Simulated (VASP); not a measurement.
Set up this calculation in VASP 6.6.1, as the native input.

```
Task                   : single point
Functional             : PBEsol
Dispersion             : D3(BJ)
Potentials or basis    : VASP PAW PBE potentials, release 64 (Se, W_sv)
Cutoff                 : 400 eV
k mesh                 : 12 × 12 × 1
Occupations            : gaussian, width 0.04 eV
Spin                   : no spin polarisation
Dipole correction      : yes
Further INCAR settings : ALGO = Normal; EDIFF = 1e-06; NBANDS = 20; NELMDL = -8
```

The structure of WSe2 lies in POSCAR:

```
WSe2
1.0
    3.2080241458      0.0000000000      0.0000000000
   -1.6040120729      2.7782304062      0.0000000000
    0.0000000000      0.0000000000     24.7600000000
Se W
2 1
Direct
    0.6666666667      0.3333333333      0.3108045971
    0.6666666667      0.3333333333      0.4473626756
    0.3333333333      0.6666666667      0.3792047314
```

One way to write it, as run:

INCAR

```
SYSTEM = WSe2
PREC = Accurate
ENCUT = 400
EDIFF = 1E-6
ISMEAR = 0
SIGMA = 0.04
LREAL = .False.
LASPH = .True.
NELM = 120
ALGO = Normal
ISIF = 2
LWAVE = .False.
LCHARG = .True.
LDIPOL = .True.
IDIPOL = 3
DIPOL = 0.5 0.5 0.379
GGA = PS
IVDW = 12
LELF = .True.
LVHAR = .True.
LVACPOTAV = .True.
NBANDS = 20
GGA_COMPAT = .False.
NELMDL = -8
```

KPOINTS

```
Automatic mesh
0
Gamma
  12 12 1
  0 0 0
```

Potentials or basis: VASP PAW PBE potentials, release 64 (Se, W_sv).

The run is started by

```sh
$ cat potpaw_PBE.64/Se/POTCAR potpaw_PBE.64/W_sv/POTCAR > POTCAR
$ mpirun -np 1 vasp_std > vasp.out
```

Results of the run:

- Largest force: 0.166 eV/Å
- Band gap on the k mesh: 1.60 eV (least direct gap 1.95 eV)
- Dispersion energy per atom: -0.298 eV

Caveat: the PAW data sets were made with another functional, which shifts forces and pressure a little; spin-orbit coupling is left out, which moves the levels of the heavy elements.

Wall time 2.3 min on 1 thread of Intel Xeon 8481C (shared host), peak memory 0.31 GiB.
